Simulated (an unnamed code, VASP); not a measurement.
## Ta5C in VASP and in the unnamed code

```
CELL_PARAMETERS angstrom
2.96720 0.00000 0.00000
-1.48360 2.56967 0.00000
0.00000 0.00000 13.00092
ATOMIC_POSITIONS crystal
Ta 0.33333 0.66667 0.94329
Ta 0.00000 0.00000 0.14019
Ta 0.33333 0.66667 0.33335
Ta 0.00000 0.00000 0.52648
Ta 0.33333 0.66667 0.72336
C 0.00000 0.00000 0.83333
```

Change from the starting cell: species swapped into the TmMg5 type (P3m1, No. 156).

Alike in both runs: functional PBE; k mesh 6 × 6 × 1; occupations gaussian, width 0.1 eV; no spin polarisation.

The unnamed code relaxed the structure, and its values are those at the end. VASP's run is a single point on that final structure, the one shown.

|  | VASP | unnamed code |
| --- | --- | --- |
| version | VASP 6.6.1 | unnamed code |
| potentials or method | VASP PAW PBE potentials, release 64 (Ta_pv, C) | scalar-relativistic, plane waves, PAW |
| plane-wave cutoff (eV) | 520 | 420 |
| valence electrons in the cell | 59 | 69 |

VASP gave:

| Item | Value |
| --- | --- |
| gap on the k mesh at the Fermi level (eV) | none |
| pressure (GPa) | 0.1 |
| rms of the force components (eV/Å) | 0.012 |

Q: Which values does the unnamed code return?

A: gap on the k mesh at the Fermi level (eV): none; pressure (GPa): -0.1; rms of the force components (eV/Å): 0.002.

A gap of «none» marks a metal or a gap that the smearing closes. VASP's potentials hold 59 valence electrons a cell and the unnamed code's 69, so a difference there can come from the potentials and not from the codes.

The k mesh is coarse, so the values compare programs but aren't converged. Spin-orbit coupling is off throughout.

How long it took:

|  | VASP | unnamed code |
| --- | --- | --- |
| wall time | not given | 79 s |
| run on | 1 core | 1 thread |
| processor | Intel Xeon Platinum 8488C (Sapphire Rapids) | Intel Xeon at 2.5 GHz (Skylake/Cascade Lake) |
| launch command | `mpirun -np 1 vasp_std > vasp.out` | `dft run input.yaml --threads 1 --pin off --max-ram 2560MiB --backend cpu --events-out ev --progress --plain --runs-dir out` |

Each time is that of a single run on a shared host, so it is rough. The unnamed code's time covers its whole relaxation, of 10 steps. The unnamed code was a development build. These times show the scale of the cost.
